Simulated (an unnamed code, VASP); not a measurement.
SrO: VASP beside the unnamed code

The input INCAR:

```
SYSTEM = SrO
PREC     = Accurate       ! precision mode
ENCUT    = 600            ! plane-wave cutoff, eV
EDIFF    = 1E-6           ! SCF threshold, eV
ISMEAR   = -1             ! smearing method
SIGMA    = 0.0201         ! smearing width, eV
LREAL    = .False.        ! projectors in reciprocal space
LASPH    = .True.         ! aspherical terms in the spheres
NELM     = 120            ! most SCF steps
ALGO     = Normal         ! electronic algorithm
ISIF     = 2              ! what is computed and relaxed
LWAVE    = .False.        ! write WAVECAR
LCHARG   = .False.        ! write CHGCAR
NBANDS   = 15             ! bands
GGA_COMPAT= .False.
```

Contents of KPOINTS:

```
regular mesh
0
Gamma
  8 8 8
  0 0 0
```

Contents of POSCAR:

```
SrO
1.0
    0.0000000000      2.6785560000      2.6785560000
    2.6785560000      0.0000000000      2.6785560000
    2.6785560000      2.6785560000      0.0000000000
Sr O
1 1
Direct
    0.0000000000      0.0000000000      0.0000000000
    0.5000000000      0.5000000000      0.5000000000
```

Input for the unnamed code:

```yaml
crystal:
  lattice:
    - [0.0, 2.678556, 2.678556]
    - [2.678556, 0.0, 2.678556]
    - [2.678556, 2.678556, 0.0]
  atoms:
    - { symbol: Sr, position: [0.0, 0.0, 0.0] }
    - { symbol: O, position: [0.5, 0.5, 0.5] }
  symmetry: { tolerance: 0.0003 }
kpoints:
  mp_grid: { grid: [8, 8, 8], shift: [0, 0, 0] }
  band_path:
    path:
      - [0.0, 0.0, 0.0]
      - [0.5, 0.0, 0.5]
      - [0.625, 0.25, 0.625]
      - [0.375, 0.375, 0.75]
      - [0.0, 0.0, 0.0]
      - [0.5, 0.5, 0.5]
      - [0.5, 0.25, 0.75]
      - [0.5, 0.0, 0.5]
    npoints: 20
magnetization:
  spin_polarized: false
scf:
  occupations: { method: fermi_dirac, width: 0.0201 }
  lower_state_search: "off"
  max_iter: 200
hamiltonian:
  pseudopotentials: { kind: paw }
  xc: lda
basis:
  ecutwfc: 420
  fft_grid_basis: typed
output:
  forces: true
  stress: true
  eigenvalues: true
  bader: true
  populations: true
  elf: true
  write_potential: true
  volumetric_format: npy
  dos:
    e_range: [-12, 8]
    de: 0.05
    projected: { site_lists: { O: [O], Sr: [Sr] } }
  write_density: true
checkpoint:
  read: saved_state
```

Alike in both runs: task single point; functional LDA; k mesh 8 × 8 × 8; occupations fermi-dirac, width 0.0201 eV; no spin polarisation.

|  | VASP | unnamed code |
| --- | --- | --- |
| version | VASP 6.6.1 | unnamed code |
| potentials or method | VASP PAW LDA potentials, release 64 (Sr_sv, O), cutoff 600 eV | PAW plane waves |
| valence electrons in the cell | 16 | 16 |

VASP gave:

```
gap on the k mesh at the Fermi level (eV) : 3.00
pressure (GPa)                            : -11.7
```

What did the unnamed code give for the same quantities?

gap on the k mesh at the Fermi level (eV): 3.00; pressure (GPa): -12.0.

LDA's correlation is that of Perdew and Zunger in VASP and of Perdew and Wang (1992) in the unnamed code.
